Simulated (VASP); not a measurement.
# La2NbO3 (R-3m) in VASP: single point with PBE

Aim: the single point of La2NbO3 with PBE.

Everything below comes from runs of VASP 6.6.1. Logs are shortened: lines on timing, memory, paths and dates and some standing lists are left out, and cuts for length are marked.

## Step 1: The cell of the first run

Symmetry: R-3m, No. 166, trigonal system. The conventional cell has a = 5.699 Å, b = 5.699 Å, c = 10.165 Å, α = 90.00°, β = 90.00°, γ = 120.00°. Within 3.1 Å of La (site symmetry 3m) lie 3 O at 2.32 Å. Within 3.1 Å of Nb (site symmetry -3m) lie 6 O at 2.36 Å. O (site symmetry 2/m) has 2 La at 2.32 Å and 2 Nb at 2.36 Å and 4 O at 2.85 Å within 3.1 Å.

The cell was generated, and may not be a known phase.

## Step 2: Single point, PBE, collinear spin, zero start

INCAR

```
  PREC = Accurate
  ENCUT = 520
  EDIFF = 1E-6
  ISMEAR = 0
  SIGMA = 0.1
  LREAL = F
  LASPH = T
  NELM = 150
  ALGO = Normal
  ISIF = 2
  LWAVE = F
  LCHARG = T
  ISPIN = 2
  MAGMOM = 0 0 0 0 0 0
  LORBIT = 11
  LMAXMIX = 6
  GGA = PE
  LELF = T
  LVHAR = T
  NBANDS = 40
```

KPOINTS

```
Automatic mesh
0
Gamma
  6 6 6
```

POSCAR

```
La2NbO3
1.0
    2.8496340948      1.6452370117      3.3883341500
   -2.8496340948      1.6452370117      3.3883341500
    0.0000000000     -3.2904740235      3.3883341500
La Nb O
2 1 3
Direct
    0.8282369620      0.8282369620      0.8282369620
    0.1717630380      0.1717630380      0.1717630380
    0.5000000000      0.5000000000      0.5000000000
    0.0000000000      0.5000000000      0.5000000000
    0.5000000000      0.0000000000      0.5000000000
    0.5000000000      0.5000000000      0.0000000000
```

Potentials or basis: VASP PAW PBE potentials, release 64 (La, Nb_sv, O).

The run is started by

```
$ cat potpaw_PBE.64/La/POTCAR potpaw_PBE.64/Nb_sv/POTCAR potpaw_PBE.64/O/POTCAR > POTCAR
$ mpirun -np 1 vasp_std > vasp.out
```

OUTCAR:

```text
PREC = Accurate
   ENCUT = 520
   EDIFF = 1E-6
   ISMEAR = 0
   LREAL = F
   LASPH = T
   NELM = 150
   ISIF = 2
   ISPIN = 2
   LORBIT = 11
   GGA = PE

 ion  position               nearest neighbor table
   1  0.828  0.828  0.828-   6 2.32   5 2.32   4 2.32   3 3.29   3 3.29   3 3.29   2 3.29   2 3.29
                             2 3.29   3 3.34   2 3.49
   2  0.172  0.172  0.172-   6 2.32   5 2.32   4 2.32   3 3.29   3 3.29   3 3.29   1 3.29   1 3.29
                             1 3.29   3 3.34   1 3.49
   3  0.500  0.500  0.500-   4 2.36   5 2.36   5 2.36   4 2.36   6 2.36   6 2.36   1 3.29   2 3.29
                             1 3.29   2 3.29   1 3.29   2 3.29   2 3.34   1 3.34
   4  0.000  0.500  0.500-   1 2.32   2 2.32   3 2.36   3 2.36
   5  0.500  0.000  0.500-   1 2.32   2 2.32   3 2.36   3 2.36
   6  0.500  0.500  0.000-   1 2.32   2 2.32   3 2.36   3 2.36

  LATTYP: Found a trigonal (rhomboedric) cell.
 ALAT       =     4.7231374753
 COS(alpha) =     0.2719737831

  Lattice vectors:

 A1 = (   2.8496340948,   1.6452370117,   3.3883341500)
 A2 = (  -2.8496340948,   1.6452370117,   3.3883341500)
 A3 = (   0.0000000000,  -3.2904740235,   3.3883341500)

Analysis of symmetry for initial positions (statically):
=====================================================================
 Subroutine PRICEL returns:
 Original cell was already a primitive cell.

 Routine SETGRP: Setting up the symmetry group for a
 trigonal (rhombohedral) supercell.

 Subroutine GETGRP returns: Found 12 space group operations
 (whereof 12 operations were pure point group operations)
 out of a pool of 12 trial point group operations.

The static configuration has the point symmetry D_3d.

Analysis of symmetry for dynamics (positions and initial velocities):
=====================================================================
 Subroutine PRICEL returns:
 Original cell was already a primitive cell.

 Routine SETGRP: Setting up the symmetry group for a
 trigonal (rhombohedral) supercell.

 Subroutine GETGRP returns: Found 12 space group operations
 (whereof 12 operations were pure point group operations)
 out of a pool of 12 trial point group operations.

The dynamic configuration has the point symmetry D_3d.

Analysis of structural, dynamic, and magnetic symmetry:
[... 152 lines left out ...]
  energy-cutoff  :      520.00
  volume of cell :       95.31
 maximum number of plane-waves:      2587
   NGX = 17   NGY = 17   NGZ = 17

 number of electron      52.9999978 magnetization      -0.0006949

 number of electron      52.9999977 magnetization       0.0007646

 Free energy of the ion-electron system (eV)
  ---------------------------------------------------
  ext. energy  EPLUGINS =         0.00000000
  ---------------------------------------------------
  free energy    TOTEN  =       -46.01610064 eV

  energy without entropy =      -45.99858100  energy(sigma->0) =      -46.00734082

 E-fermi :  10.4254     XC(G=0): -11.2025

 val. band max:       10.4118901024   @ k =  -0.3333   0.3333   0.3333
 cond. band min:      10.4255180154   @ k =  -0.3333   0.5000   0.3333
 fundamental gap:      0.0136279130
 Fermi energy:        10.4253737631

 spin component 1

 k-point     1 :       0.0000    0.0000    0.0000
  band No.  band energies     occupation
      1     -45.0397      1.00000
      2     -22.6335      1.00000
      3     -22.1106      1.00000
      4     -21.2931      1.00000
      5     -21.0564      1.00000
      6     -21.0564      1.00000
[... 973 lines left out ...]
     37      12.7841      0.00000
     38      12.9786      0.00000

 [... further k-points ...]

 spin component 2

 k-point     1 :       0.0000    0.0000    0.0000
  band No.  band energies     occupation
      1     -45.0393      1.00000
      2     -22.6336      1.00000
      3     -22.1108      1.00000
      4     -21.2928      1.00000
      5     -21.0560      1.00000
      6     -21.0560      1.00000
[... 973 lines left out ...]
     37      12.7838      0.00000
     38      12.9802      0.00000

 [... further k-points ...]

 [bands above 38 left out]

------------------------ aborting loop because EDIFF is reached ----------------------------------------

  FORCE on cell =-STRESS in cart. coord.  units (eV):
  Direction    XX          YY          ZZ          XY          YZ          ZX
  --------------------------------------------------------------------------------------
  -------------------------------------------------------------------------------------
  Total        0.0553911      0.0553911     -0.2938219      0.0000000      0.0000000      0.0000000
  in kB        0.9310977      0.9310977     -4.9390077      0.0000000      0.0000000      0.0000000
  external PRESSURE =      -1.0256041 kB  Pullay stress =       0.0000000 kB

 VOLUME and BASIS-vectors are now :
 -----------------------------------------------------------------------------
  energy-cutoff  :      520.00
  volume of cell :       95.31
      direct lattice vectors                 reciprocal lattice vectors
     2.849634095  1.645237012  3.388334150     0.175461124  0.101302527  0.098376759
    -2.849634095  1.645237012  3.388334150    -0.175461124  0.101302527  0.098376759
     0.000000000 -3.290474023  3.388334150     0.000000000 -0.202605054  0.098376759

 POSITION                                       TOTAL-FORCE (eV/Angst)
 -----------------------------------------------------------------------------------
      0.00000     -0.00000      8.41903         0.000000      0.000000     -0.016611
      0.00000     -0.00000      1.74597         0.000000     -0.000000      0.016611
      0.00000     -0.00000      5.08250        -0.000000     -0.000000      0.000000
     -1.42482     -0.82262      3.38833         0.000000     -0.000000     -0.000000
      1.42482     -0.82262      3.38833        -0.000000      0.000000     -0.000000
      0.00000      1.64524      3.38833         0.000000      0.000000     -0.000000
 -----------------------------------------------------------------------------------
    total drift:                               -0.000000     -0.000000      0.000000

  FREE ENERGIE OF THE ION-ELECTRON SYSTEM (eV)
  ---------------------------------------------------
  free  energy   TOTEN  =       -46.0161006411 eV

  energy  without entropy=      -45.9985809974  energy(sigma->0) =      -46.00734082

 total charge

# of ion       s       p       d       f       tot
--------------------------------------------------
    1        2.031   5.596   0.944   0.290   8.861
    2        2.031   5.596   0.944   0.290   8.861
    3        2.130   5.956   2.480   0.000  10.566
    4        1.565   3.411   0.000   0.000   4.977
    5        1.565   3.411   0.000   0.000   4.977
    6        1.565   3.411   0.000   0.000   4.977
--------------------------------------------------
tot         10.889  27.383   4.367   0.579  43.218

 magnetization (x)

# of ion       s       p       d       f       tot
--------------------------------------------------
    1        0.000   0.000  -0.000  -0.000  -0.000
    2        0.000   0.000  -0.000  -0.000  -0.000
    3        0.000   0.000   0.000   0.000   0.000
    4        0.000   0.000   0.000   0.000   0.000
    5        0.000   0.000   0.000   0.000   0.000
    6        0.000   0.000   0.000   0.000   0.000
--------------------------------------------------
tot          0.000   0.000   0.000  -0.000   0.000
```

stdout:

```text
POSCAR found type information on POSCAR LaNbO
 POSCAR found :  3 types and       6 ions
 scaLAPACK will be used
 LDA part: xc-table for (Slater+PW92), standard interpolation
 POSCAR, INCAR and KPOINTS ok, starting setup
 FFT: planning ... GRIDC
 FFT: planning ... GRID_SOFT
 FFT: planning ... GRID
 WAVECAR not read
 entering main loop
```

It took 4.8 min on 1 thread of Intel Xeon Platinum 8488C (Sapphire Rapids), shared host; peak memory 0.38 GiB.

Results:

- Free energy: -46.0161 eV
- Pressure: -0.1 GPa
- Largest force: 0.017 eV/Å
- Net moment: 0.00 μB per cell
- Valence electrons inside the program's atomic spheres: La 8.86; Nb 10.57; O 4.98

Forces in eV/Å, atoms in the order of the input:
```
La   0.000  0.000 -0.017
La   0.000  0.000  0.017
Nb   0.000  0.000  0.000
O    0.000  0.000  0.000
O    0.000  0.000  0.000
O    0.000  0.000  0.000
```

Stress tensor (GPa, compression positive):
```
 0.09  0.00  0.00
 0.00  0.09  0.00
 0.00  0.00 -0.49
```

Caveat: no moment was typed at the start, so none could form; spin-orbit coupling is left out, which moves the levels of the heavy elements.
